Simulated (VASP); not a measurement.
Crystal: SrO.

```
Sr O
1.0
     4.27547    0.00000    0.00000
    -2.13773    3.70266    0.00000
     0.00000    0.00000    5.15559
Sr O
2 2
Direct
  0.33333 0.66667 0.93813
  0.66667 0.33333 0.43813
  0.33333 0.66667 0.43687
  0.66667 0.33333 0.93687
```

| Item | Value |
| --- | --- |
| Program | VASP 6.6.1 |
| Task | relaxation of cell and atoms |
| Functional | PBEsol |
| Potentials or basis | VASP PAW PBE potentials, release 64 (Sr_sv, O) |
| Cutoff | 700 eV |
| k mesh | 4 × 4 × 3, shifted |
| Occupations | gaussian, width 0.01 eV |
| Spin | no spin polarisation |

At the start: pressure -1.6 GPa; volume 20.40 Å³/atom.

Where does the relaxation end?

Over 5 steps the energy falls by 2.3 meV/atom and the volume is 19.97 Å³/atom (-2.1 %); space group P6_3/mmc (No. 194, to 0.1 Å) before and after.

Step by step:
| step | energy change (eV) | largest force (eV/Å) | pressure (GPa) | volume (Å³) |
| --- | --- | --- | --- | --- |
| 1 | 0.0000 | 0.0124 | -1.59 | 81.62 |
| 2 | -0.0078 | 0.0124 | 0.60 | 79.24 |
| 3 | -0.0090 | 0.0125 | 0.00 | 79.85 |
| 4 | -0.0090 | 0.0125 | -0.03 | 79.89 |
| 5 | -0.0090 | 0.0100 | -0.03 | 79.89 |

Final structure:
```cif
data_structure
_symmetry_space_group_name_H-M 'P 1'
_symmetry_Int_Tables_number 1
_cell_length_a 4.2461
_cell_length_b 4.2461
_cell_length_c 5.1162
_cell_angle_alpha 90.000
_cell_angle_beta 90.000
_cell_angle_gamma 119.999
_cell_volume 79.89
loop_
_atom_site_label
_atom_site_type_symbol
_atom_site_fract_x
_atom_site_fract_y
_atom_site_fract_z
_atom_site_occupancy
Sr1 Sr 0.33334 0.66666 0.93793 1
Sr2 Sr 0.66666 0.33334 0.43793 1
O1 O 0.33334 0.66666 0.43707 1
O2 O 0.66666 0.33334 0.93707 1
```

Caveat: the PAW data sets were made with another functional, which shifts forces and pressure a little.

Run time: the PBEsol cell relaxation behind this (4 atoms in its input) needed 96 s of wall time on one MPI rank of Intel Xeon 6975P-C (Granite Rapids). The command was `mpirun -np 1 vasp_std > vasp.out`. The host was shared with other jobs.
